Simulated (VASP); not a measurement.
A run of VASP 6.6.1 is set up as follows.

INCAR

```
  PREC = Accurate
  ENCUT = 500
  EDIFF = 1E-7
  ISMEAR = 0
  SIGMA = 0.1
  LREAL = F
  LASPH = T
  NELM = 120
  ALGO = Normal
  ISIF = 3
  LWAVE = F
  LCHARG = F
  GGA = PS
  IBRION = 2
  NSW = 70
  EDIFFG = -0.004
  PSTRESS = 3000.0
  GGA_COMPAT = F
  NELMIN = 4
```

The input KPOINTS:

```
Automatic mesh
0
Gamma
  24 24 24
```

Contents of POSCAR:

```
P
1.0
   -1.1998005633      1.1998005633      1.1998005633
    1.1998005633     -1.1998005633      1.1998005633
    1.1998005633      1.1998005633     -1.1998005633
P
1
Direct
    0.0000000000      0.0000000000      0.0000000000
```

Potentials or basis: VASP PAW PBE potentials, release 64 (P).

Launch:

```sh
$ cat potpaw_PBE.64/P/POTCAR > POTCAR
$ mpirun -np 1 vasp_std > vasp.out
```

Task: Estimate the relaxed cell.

Result: a = 2.077 Å, b = 2.077 Å, c = 2.077 Å, α = 109.47°, β = 109.47°, γ = 109.47°.

Task: What does it give for the relaxed volume?

Result: 6.90 Å³/atom.

Task: Predict the space group after relaxing (to 0.1 Å).

Result: Im-3m (No. 229).

Final structure:
```xyz
1
Lattice="-1.1994 1.1994 1.1994 1.1994 -1.1994 1.1994 1.1994 1.1994 -1.1994" Properties=species:S:1:pos:R:3 pbc="T T T"
P     0.0000    0.0000    0.0000
```

Caveat: the cell is relaxed towards a set pressure, so the run minimises the enthalpy, not the energy; the PAW data sets were made with another functional, which shifts forces and pressure a little; an odd number of electrons without spin polarisation forces a metal; a magnetic or distorted state may lie lower.

Timing: the PBEsol cell relaxation behind this took 14 s (wall time) on one MPI rank of Intel Xeon 8481C. The host was shared with other jobs.
